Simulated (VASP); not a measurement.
MgIr4C3, 8 atoms in the cell. It takes space group R3m (No. 160, trigonal). The conventional cell has a = 7.084 Å, b = 7.084 Å, c = 7.572 Å, α = 90.00°, β = 90.00°, γ = 120.00°. Mg (site symmetry 3m) has 7 Ir at 2.45 to 2.83 Å and 3 C at 2.81 Å within 3.2 Å. Within 2.6 Å of Ir (site symmetry m) lie 3 C at 1.96 to 2.08 Å and 1 Mg at 2.45 Å. Ir (site symmetry 3m) has 3 C at 2.01 Å and 1 Mg at 2.59 Å within 2.7 Å. Within 2.6 Å of C (site symmetry m) lie 4 Ir at 1.96 to 2.08 Å. The cell was generated, and may not be a known phase.

```yaml
Program: VASP 6.6.1
Task: single point
Functional: PBE
Potentials_or_basis: VASP PAW PBE potentials, release 64 (Mg, Ir, C)
Cutoff: 600 eV
k_mesh: 3 × 3 × 3
Occupations: gaussian, width 0.2 eV
Spin: no spin polarisation
Dipole_correction: no
Further_INCAR_settings: ALGO = Normal; EDIFF = 1e-06; NBANDS = 35
```

Potentials or basis: VASP PAW PBE potentials, release 64 (Mg, Ir, C).

Run with:

```bash
$ cat potpaw_PBE.64/Mg/POTCAR potpaw_PBE.64/Ir/POTCAR potpaw_PBE.64/C/POTCAR > POTCAR
$ mpirun -np 1 vasp_std > vasp.out
```

Hardware: 1 thread of Intel Xeon 8481C, on a shared host.

Problem. How long does it take, and how much memory?

Solution. Run time: 30 s on 1 thread of Intel Xeon 8481C, on a shared host, peak memory 0.25 GiB. Counts: scf iterations 14, k points 6.
